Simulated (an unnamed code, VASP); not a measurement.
# Mn in VASP and in the unnamed code

```
CELL_PARAMETERS angstrom
2.31445 0.00000 0.00000
0.00000 2.31445 0.00000
0.00000 0.00000 2.31445
ATOMIC_POSITIONS crystal
Mn 0.00000 0.00000 0.00000
```

Alike in both runs: task single point; functional LDA; k mesh 16 × 16 × 16; occupations fermi-dirac, width 0.05 eV; collinear spin.

```csv
,VASP,unnamed code
version,VASP 6.6.1,unnamed code
potentials or method,"VASP PAW LDA potentials, release 64 (Mn_pv), cutoff 520 eV","plane waves (420 eV) with PAW, scalar-relativistic"
valence electrons in the cell,13,15
```

|  | VASP | unnamed code | unnamed code less VASP |
| --- | --- | --- | --- |
| pressure (GPa) | -22.0 | -22.1 | -0.13 |
| net moment per atom (μB) | 0.20 | 0.34 | +0.143 |
| size of the moment on the site where the two differ most (μB) | 0.19 | 0.32 | +0.132 |

The net moments are unlike, so the other rows may belong to different states. LDA's correlation is that of Perdew and Zunger in VASP and of Perdew and Wang (1992) in the unnamed code. Site moments also hang on the region over which each program counts them. VASP's potentials hold 13 valence electrons a cell and the unnamed code's 15, so a difference there can come from the potentials and not from the codes.

How long it took:

- unnamed code: 2.7 s of wall time on 2 threads of an Arm Neoverse V1.

Each time is that of a single run on a host shared with other jobs, which can slow it. A time includes anything else that the run computed. The unnamed code was a development build. These times show the scale of the cost.
